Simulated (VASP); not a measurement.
# I in VASP: a series of runs

I is run at these levels: PBEsol; tasks: single point.

All numbers are computed with VASP 6.6.1; they aren't measurements. Logs are shortened: lines on timing, memory, paths and dates and some standing lists are left out, and cuts for length are marked.

**1. The cell of the first run**

The typed cell holds 4 atoms: a = 3.333 Å, b = 3.333 Å, c = 8.312 Å, α = 90.00°, β = 90.00°, γ = 79.11°.

**2. Single point, PBEsol**

Input file INCAR:

```
PREC = Accurate
ENCUT = 520
EDIFF = 1E-7
ISMEAR = -1
SIGMA = 0.05
LREAL = F
LASPH = T
NELM = 60
ALGO = Normal
ISIF = 2
LWAVE = F
LCHARG = F
GGA = PS
NBANDS = 22
```

Input file KPOINTS:

```
Automatic mesh
0
Gamma
  7 7 3
```

Input file POSCAR:

```
I
1.0
    2.5696056060     -2.1222618049      0.0000000000
    2.5696056060      2.1222618049      0.0000000000
    0.0000000000      0.0000000000      8.3115589501
I
4
Direct
    0.7500230232      0.2499769768      0.3749984372
    0.2500230232      0.7499769768      0.1250015628
    0.2499769768      0.7500230232      0.6250015628
    0.7499769768      0.2500230232      0.8749984372
```

Potentials or basis: VASP PAW PBE potentials, release 64 (I).

The run is started by

```bash
cat potpaw_PBE.64/I/POTCAR > POTCAR
mpirun -np 1 vasp_std > vasp.out
```

OUTCAR:

```text
PREC = Accurate
   ENCUT = 520
   EDIFF = 1E-7
   ISMEAR = -1
   LREAL = F
   LASPH = T
   NELM = 60
   ISIF = 2
   GGA = PS

 ion  position               nearest neighbor table
   1  0.750  0.250  0.375-   3 2.97   2 2.97   2 2.97   3 2.97   2 3.30   2 3.30   3 3.30   3 3.30

   2  0.250  0.750  0.125-   4 2.97   1 2.97   1 2.97   4 2.97   1 3.30   1 3.30   4 3.30   4 3.30

   3  0.250  0.750  0.625-   1 2.97   4 2.97   4 2.97   1 2.97   4 3.30   4 3.30   1 3.30   1 3.30

   4  0.750  0.250  0.875-   2 2.97   3 2.97   3 2.97   2 2.97   3 3.30   3 3.30   2 3.30   2 3.30

  LATTYP: Found a base centered orthorhombic cell.
 ALAT       =     4.2445236098
 B/A-ratio  =     1.2107863413
 C/A-ratio  =     1.9581841719

  Lattice vectors:

 A1 = (  -2.5696056060,  -2.1222618049,   0.0000000000)
 A2 = (   2.5696056060,  -2.1222618049,   0.0000000000)
 A3 = (   0.0000000000,   0.0000000000,   8.3115589501)

Analysis of symmetry for initial positions (statically):
=====================================================================
 Subroutine PRICEL returns:
 Original cell was already a primitive cell.

 Routine SETGRP: Setting up the symmetry group for a
 base centered orthorhombic supercell.

 Subroutine GETGRP returns: Found  8 space group operations
 (whereof  4 operations were pure point group operations)
 out of a pool of  8 trial point group operations.

The static configuration has the point symmetry C_2h.
 The point group associated with its full space group is D_2h.

Analysis of symmetry for dynamics (positions and initial velocities):
=====================================================================
 Subroutine PRICEL returns:
 Original cell was already a primitive cell.

 Routine SETGRP: Setting up the symmetry group for a
 base centered orthorhombic supercell.

 Subroutine GETGRP returns: Found  8 space group operations
 (whereof  4 operations were pure point group operations)
 out of a pool of  8 trial point group operations.

The dynamic configuration has the point symmetry C_2h.
 The point group associated with its full space group is D_2h.

 Subroutine INISYM returns: Found  8 space group operations
 (whereof  4 operations are pure point group operations),
 and found     1 'primitive' translations

----------------------------------------------------------------------------------------

                                     Primitive cell

  volume of cell :      90.6521

  direct lattice vectors                    reciprocal lattice vectors
     2.569605606 -2.122261805  0.000000000     0.194582390 -0.235597700  0.000000000
     2.569605606  2.122261805  0.000000000     0.194582390  0.235597700  0.000000000
     0.000000000  0.000000000  8.311558950     0.000000000  0.000000000  0.120314373

  length of vectors
     3.332696827  3.332696827  8.311558950     0.305562731  0.305562731  0.120314373

  position of ions in fractional coordinates (direct lattice)
     0.750023023  0.249976977  0.374998437
     0.250023023  0.749976977  0.125001563
     0.249976977  0.750023023  0.625001563
     0.749976977  0.250023023  0.874998437

  ion indices of the primitive-cell ions
   primitive index   ion index
                 1           1
                 2           2
                 3           3
                 4           4

----------------------------------------------------------------------------------------

 KPOINTS: Automatic mesh

Automatic generation of k-mesh.
 Grid dimensions read from file:
 generate k-points for:    7    7    3

 Generating k-lattice:

  Cartesian coordinates                     Fractional coordinates (reciprocal lattice)
     0.027797484 -0.033656814  0.000000000     0.142857143  0.000000000  0.000000000
     0.027797484  0.033656814  0.000000000     0.000000000  0.142857143  0.000000000
     0.000000000  0.000000000  0.040104791     0.000000000  0.000000000  0.333333333

  Length of vectors
     0.043651819  0.043651819  0.040104791

  Shift w.r.t. Gamma in fractional coordinates (k-lattice)
     0.000000000  0.000000000  0.000000000

 Subroutine IBZKPT returns following result:
 ===========================================

 Found     32 irreducible k-points:

 Following reciprocal coordinates:
            Coordinates               Weight
  0.000000  0.000000  0.000000      1.000000
  0.142857  0.000000  0.000000      4.000000
  0.285714  0.000000  0.000000      4.000000
  0.428571  0.000000  0.000000      4.000000
  0.142857  0.142857  0.000000      2.000000
  0.285714  0.142857  0.000000      4.000000
[... 16 lines left out ...]
  0.428571  0.142857  0.333333      8.000000
 -0.428571  0.142857  0.333333      8.000000
 [... further k-points ...]
   k-points           NKPTS =     32   k-points in BZ     NKDIM =     32   number of bands    NBANDS=     22
   number of dos      NEDOS =    301   number of ions     NIONS =      4
   total plane-waves  NPLWV =  50176
   dimension x,y,z NGX =    28 NGY =   28 NGZ =   64
   dimension x,y,z NGXF=    56 NGYF=   56 NGZF=  128
   ions per type =               4
   NGX,Y,Z   is equivalent  to a cutoff of  13.97, 13.97, 12.80 a.u.
   NGXF,Y,Z  is equivalent  to a cutoff of  27.93, 27.93, 25.60 a.u.
 SYSTEM =  unknown system
   PREC   = accura    normal or accurate (medium, high low for compatibility)
   ISTART =      0    job   : 0-new  1-cont  2-samecut
   ICHARG =      2    charge: 1-file 2-atom 10-const
   ISPIN  =      1    spin polarized calculation?
   LNONCOLLINEAR =      F non collinear calculations
   LSORBIT =      F    spin-orbit coupling
   LASPH  =      T    aspherical Exc in radial PAW
   ENCUT  =  520.0 eV  38.22 Ry    6.18 a.u.   6.20  6.20 15.45*2*pi/ulx,y,z
   NELM   =     60;   NELMIN=  2; NELMDL= -5     # of ELM steps
   EDIFF  = 0.1E-06   stopping-criterion for ELM
   LREAL  =      F    real-space projection
   EDIFFG = 0.1E-05   stopping-criterion for IOM
   NSW    =      0    number of steps for IOM
   IBRION =     -1    ionic relax: 0-MD 1-quasi-New 2-CG
   NFREE  =      0    steps in history (QN), initial steepest desc. (CG)
   ISIF   =      2    stress and relaxation
   ISYM   =      2    0-nonsym 1-usesym 2-fastsym
   POTIM  = 0.5000    time-step for ionic-motion
   TEBEG  =    0.0;   TEEND  =   0.0 temperature during run
   PSTRESS=    0.0 pullay stress
   NELECT =      28.0000    total number of electrons
   NUPDOWN=      -1.0000    fix difference up-down
   EMIN   =  10.00;   EMAX   =-10.00  energy-range for DOS
   EFERMI =   0.00;   METHOD = LEGACY
   ISMEAR =    -1;   SIGMA  =   0.05  broadening in eV -4-tet -1-fermi 0-gaus
   EFERMI_NEDOS =   21; number of points for ismear=-14 and -15
   IALGO  =     38    algorithm
   IMIX   =      4    mixing-type and parameters
     AMIX     =   0.40;   BMIX     =  1.00
     AMIX_MAG =   1.60;   BMIX_MAG =  1.00
  volume/ion in A,a.u.               =      22.66       152.94
  Fermi-wavevector in a.u.,A,eV,Ry     =   1.106628  2.091223 16.662033  1.224625
  Thomas-Fermi vector in A             =   2.243131
   LORBIT       =      0    0 simple, 1 ext, 2 COOP (PROOUT), +10 PAW based schemes
   GGA     = PS    functional components
   LHFCALC =     F    Hartree Fock is set to
   AEXX    =    0.0000 exact exchange contribution
   IVDW    =     0    specifies the selected vdW correction
   LEPSILON=     F    determine dielectric tensor
   LRPA    =     F    only Hartree local field effects (RPA)
 non-spin polarized calculation
  energy-cutoff  :      520.00
  volume of cell :       90.65
 maximum number of plane-waves:      2455
 NGX is ok and might be reduce to    28

 number of electron      27.9999994 magnetization

 Free energy of the ion-electron system (eV)
  ---------------------------------------------------
  ext. energy  EPLUGINS =         0.00000000
  ---------------------------------------------------
  free energy    TOTEN  =        -3.42859893 eV

  energy without entropy =       -3.41721775  energy(sigma->0) =       -3.42290834

 E-fermi :  11.2531     XC(G=0): -11.2814

 val. band max:       11.1204070050   @ k =  -0.4286   0.2857   0.0000
 cond. band min:      11.3023414589   @ k =   0.1429   0.0000   0.3333
 fundamental gap:      0.1819344538
 Fermi energy:        11.2531030200

 k-point     1 :       0.0000    0.0000    0.0000
  band No.  band energies     occupation
      1      -6.2120      2.00000
      2      -4.2279      2.00000
      3      -4.2277      2.00000
      4      -0.2392      2.00000
      5       4.0682      2.00000
      6       7.0008      2.00000
[... 14 lines left out ...]
     21      18.1052      0.00000
     22      18.1053      0.00000

 k-point     2 :       0.1429    0.0000    0.0000
  band No.  band energies     occupation
      1      -5.9511      2.00000
      2      -4.0071      2.00000
      3      -4.0070      2.00000
      4      -0.4021      2.00000
      5       4.3567      2.00000
      6       6.4810      2.00000
[... 14 lines left out ...]
     21      18.8683      0.00000
     22      18.8684      0.00000

 k-point     3 :       0.2857    0.0000    0.0000
  band No.  band energies     occupation
      1      -5.1836      2.00000
      2      -3.4104      2.00000
      3      -3.4102      2.00000
      4      -1.1206      2.00000
      5       4.5201      2.00000
      6       4.5202      2.00000
[... 14 lines left out ...]
     21      19.5815      0.00000
     22      19.5817      0.00000
[... 476 lines left out ...]
 k-point    23 :       0.4286    0.1429    0.3333
  band No.  band energies     occupation
      1      -3.8993      2.00000
      2      -3.3830      2.00000
      3      -2.0880      2.00000
      4      -1.8734      2.00000
      5       3.2155      2.00000
      6       4.1916      2.00000
[... 14 lines left out ...]
     21      18.1806      0.00000
     22      18.1883      0.00000

 k-point    24 :      -0.4286    0.1429    0.3333
  band No.  band energies     occupation
      1      -3.2450      2.00000
      2      -2.8698      2.00000
      3      -2.6481      2.00000
      4      -2.4721      2.00000
      5       3.3307      2.00000
      6       3.7588      2.00000
[... 14 lines left out ...]
     21      19.0697      0.00000
     22      19.2291      0.00000

 [... further k-points ...]

------------------------ aborting loop because EDIFF is reached ----------------------------------------

  FORCE on cell =-STRESS in cart. coord.  units (eV):
  Direction    XX          YY          ZZ          XY          YZ          ZX
  --------------------------------------------------------------------------------------
  -------------------------------------------------------------------------------------
  Total       16.9526628     16.9713866     16.9705775      0.0000000     -0.0000000      0.0000000
  in kB      299.6198560    299.9507800    299.9364786      0.0000000     -0.0000000      0.0000000
  external PRESSURE =     299.8357049 kB  Pullay stress =       0.0000000 kB

 VOLUME and BASIS-vectors are now :
 -----------------------------------------------------------------------------
  energy-cutoff  :      520.00
  volume of cell :       90.65
      direct lattice vectors                 reciprocal lattice vectors
     2.569605606 -2.122261805  0.000000000     0.194582390 -0.235597700  0.000000000
     2.569605606  2.122261805  0.000000000     0.194582390  0.235597700  0.000000000
     0.000000000  0.000000000  8.311558950     0.000000000  0.000000000  0.120314373

 POSITION                                       TOTAL-FORCE (eV/Angst)
 -----------------------------------------------------------------------------------
      2.56961     -1.06123      3.11682         0.000000      0.000364      0.000297
      2.56961      1.06103      1.03896         0.000000      0.000364     -0.000297
      2.56961      1.06123      5.19474         0.000000     -0.000364     -0.000297
      2.56961     -1.06103      7.27260         0.000000     -0.000364      0.000297
 -----------------------------------------------------------------------------------
    total drift:                               -0.000000     -0.000000      0.000000

  FREE ENERGIE OF THE ION-ELECTRON SYSTEM (eV)
  ---------------------------------------------------
  free  energy   TOTEN  =        -3.4285989298 eV

  energy  without entropy=       -3.4172177492  energy(sigma->0) =       -3.42290834
```

Run time: 88 s. Hardware: 1 thread of AMD EPYC, shared host; peak memory 0.19 GiB.

Results:

```
Free energy            : -3.4286 eV
Pressure               : 30.0 GPa
Band gap on the k mesh : zero (bands 14 and 15 overlap by 3.01 eV)
```

Levels at points of the mesh, in eV from the Fermi level:
| k point | band 10 | band 11 | band 12 | band 13 | band 14 | band 15 | band 16 | band 17 | band 18 | band 19 |
| --- | --- | --- | --- | --- | --- | --- | --- | --- | --- | --- |
| (0.00, 0.00, 0.00) | -1.99 | -1.99 | -0.53 | -0.53 | 1.48 | 2.01 | 2.27 | 2.35 | 3.18 | 5.04 |

Caveat: the cell stands under pressure; the PAW data sets were made with another functional, which shifts forces and pressure a little; spin-orbit coupling is left out, which moves the levels of the heavy elements.

[end of part 1 of 2]

The gap in the log of VASP goes by the Fermi energy; the results here count the filled bands.